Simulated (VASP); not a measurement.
## Nb3GaSe2: single point with PBE

Nb3GaSe2:

```
Nb Ga Se
1.0
     3.41591    0.00000    0.00000
     0.00000    3.41591    0.00000
     0.00000    0.00000   10.01298
Nb Ga Se
3 1 2
Direct
  0.00000 0.00000 0.65965
  0.00000 0.00000 0.34035
  0.50000 0.50000 0.50000
  0.00000 0.00000 0.00000
  0.50000 0.50000 0.78055
  0.50000 0.50000 0.21945
```

The cell was generated, and may not be a known phase.

```
Program                : VASP 6.6.1
Task                   : single point
Functional             : PBE
Potentials or basis    : VASP PAW PBE potentials, release 64 (Nb_sv, Ga_d, Se)
Cutoff                 : 520 eV
k mesh                 : 12 × 12 × 4
Occupations            : gaussian, width 0.1 eV
Spin                   : no spin polarisation
Dipole correction      : no
Further INCAR settings : ALGO = Normal; EDIFF = 1e-07; NBANDS = 41
```

```json
{"Pressure": "-0.1 GPa", "Largest force": "0.007 eV/Å", "Band gap on the k mesh": "zero (bands 32 and 33 overlap by 0.71 eV)"}
```

Forces in eV/Å, atoms in the order of the input:
```
Nb   0.000  0.000 -0.004
Nb   0.000  0.000  0.004
Nb   0.000  0.000  0.000
Ga   0.000  0.000  0.000
Se   0.000  0.000 -0.007
Se   0.000  0.000  0.007
```

Levels at points of the mesh, in eV from the Fermi level:
| k point | band 30 | band 31 | band 32 | band 33 | band 34 | band 35 |
| --- | --- | --- | --- | --- | --- | --- |
| (0.00, 0.00, 0.00) | -0.38 | -0.19 | -0.19 | 0.81 | 0.83 | 1.17 |
| (0.50, 0.00, 0.00) | -1.07 | -0.22 | -0.12 | 0.23 | 0.79 | 0.93 |
| (0.50, 0.50, 0.00) | -0.80 | -0.80 | -0.26 | 0.26 | 0.26 | 1.73 |
| (0.00, 0.00, 0.50) | -0.38 | -0.19 | -0.19 | 0.82 | 0.83 | 1.02 |
| (0.50, 0.00, 0.50) | -1.18 | -0.84 | 0.03 | 0.75 | 0.90 | 1.12 |
| (0.50, 0.50, 0.50) | -0.71 | -0.71 | 0.13 | 0.13 | 0.26 | 1.99 |

Run time: 4.1 min on 1 thread of Intel(R) Xeon(R) 6975P-C (Granite Rapids), on a shared host, peak memory 0.49 GiB.
